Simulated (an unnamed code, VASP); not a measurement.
# La: VASP beside the unnamed code

```xyz
4
Lattice="3.5996 0.0000 0.0000 -1.7998 3.1174 0.0000 0.0000 0.0000 11.5524" Properties=species:S:1:pos:R:3 pbc="T T T"
La   -1.7998    3.1174    0.0000
La    1.7998    3.1174    5.7762
La    0.0000    2.0782    8.6643
La    1.7998    1.0391    2.8881
```

Alike in both runs: task single point; functional LDA; k mesh 10 × 10 × 3; occupations fermi-dirac, width 0.1 eV; no spin polarisation.

```csv
,VASP,unnamed code
version,VASP 6.6.1,unnamed code
potentials or method,"VASP PAW LDA potentials, release 64 (La), cutoff 520 eV","plane waves (600 eV) with PAW, scalar-relativistic"
valence electrons in the cell,44,44
```

```csv
,VASP,unnamed code,unnamed code less VASP
pressure (GPa),-0.1,0.0,+0.09
```

LDA's correlation is that of Perdew and Zunger in VASP and of Perdew and Wang (1992) in the unnamed code.

Neither program's run includes spin-orbit coupling.

How long it took:

- unnamed code: 9.8 s of wall time on 2 threads of an Arm Neoverse V1, started by `dft run input.yaml --threads 2 --pin off --max-ram 5120MiB --backend cpu --events-out ev --progress --plain --runs-dir out`.

Each time is that of a single run on a host shared with other jobs, which can slow it. A time includes anything else that the run computed. The unnamed code was a development build. These times show the scale of the cost.
